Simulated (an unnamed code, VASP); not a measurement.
One calculation of Pd, two programs

```
CELL_PARAMETERS angstrom
0.00000 1.97084 1.97084
1.97084 0.00000 1.97084
1.97084 1.97084 0.00000
ATOMIC_POSITIONS crystal
Pd 0.00000 0.00000 0.00000
```

Alike in both runs: functional PBE; k mesh 18 × 18 × 18; occupations gaussian, width 0.1 eV; no spin polarisation.

The unnamed code relaxed the structure, and its values are those at the end. VASP's run is a single point on that final structure, the one shown.

```csv
,VASP,unnamed code
version,VASP 6.6.1,unnamed code
potentials or method,"VASP PAW PBE potentials, release 64 (Pd)","scalar-relativistic, plane waves"
plane-wave cutoff (eV),500,1116
valence electrons in the cell,10,18
```

VASP gave:

- gap on the k mesh at the Fermi level (eV): none
- pressure (GPa): -0.2

What did the unnamed code give for the same quantities?

gap on the k mesh at the Fermi level (eV): none; pressure (GPa): 0.0.

A gap of «none» marks a metal or a gap that the smearing closes. The functional is the same, so the differences come from potentials, cutoffs and numerics. VASP's potentials hold 10 valence electrons a cell and the unnamed code's 18, so a difference there can come from the potentials and not from the codes.

Cost of the runs:

|  | unnamed code | VASP |
| --- | --- | --- |
| wall time | 28 s | not given |
| run on | 1 thread | 1 core |
| processor | Intel Xeon 6975P-C (Granite Rapids) | Intel Xeon 8481C |
| launch command | `dft run input.yaml --threads 1 --pin off --max-ram 3072MiB --backend cpu --events-out ev --progress --plain --runs-dir out` | `mpirun -np 1 vasp_std > vasp.out` |

Each time is that of a single run on a host shared with other jobs, which can slow it. The unnamed code's time covers its whole relaxation, of 7 steps. The unnamed code was a development build. These times show the scale of the cost.
